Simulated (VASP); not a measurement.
A run of VASP 6.6.1:

File POSCAR:

```
WC
1.0
    0.0000000000      2.4613284764      1.7401592328
    2.4613284764      0.0000000000      1.7401592328
    2.4613284764      2.4613284764      0.0000000000
W C
1 1
Direct
    0.0000000000      0.0000000000      0.0000000000
    0.5000000000      0.5000000000      0.5000000000
```

File INCAR.step1:

```
ALGO = Normal
EDIFF = 1E-4
ENCUT = 520
GGA = PE
ISMEAR = 0
LASPH = True
LCHARG = False
LREAL = False
LWAVE = True
NBANDS = 16
NELM = 80
PREC = Accurate
SIGMA = 0.15
```

The input INCAR.step2:

```
ALGO = Normal
EDIFF = 1E-6
ENCUT = 520
ISIF = 2
ISMEAR = 0
ISTART = 1
LASPH = True
LCHARG = False
LMIXTAU = True
LREAL = False
LWAVE = False
METAGGA = R2SCAN
NBANDS = 16
NELM = 80
PREC = Accurate
SIGMA = 0.15
```

File KPOINTS:

```
k-points
0
Gamma
  20 20 20
```

Potentials or basis: VASP PAW PBE potentials, release 64 (W_sv, C).

The run is started by

```console
$ cat potpaw_PBE.64/W_sv/POTCAR potpaw_PBE.64/C/POTCAR > POTCAR
$ cp INCAR.step1 INCAR
$ mpirun -np 1 vasp_std > vasp.out
$ cp INCAR.step2 INCAR
$ mpirun -np 1 vasp_std > vasp.out
```

Hardware: 1 thread of Intel(R) Xeon(R) 6975P-C (Granite Rapids), on a shared host.

**Question.** How long does it take, and how much memory?

**Answer.** Wall time 5.7 min on 1 thread of Intel(R) Xeon(R) 6975P-C (Granite Rapids), with other jobs on the host, peak memory 0.33 GiB. Counts: k points 641.
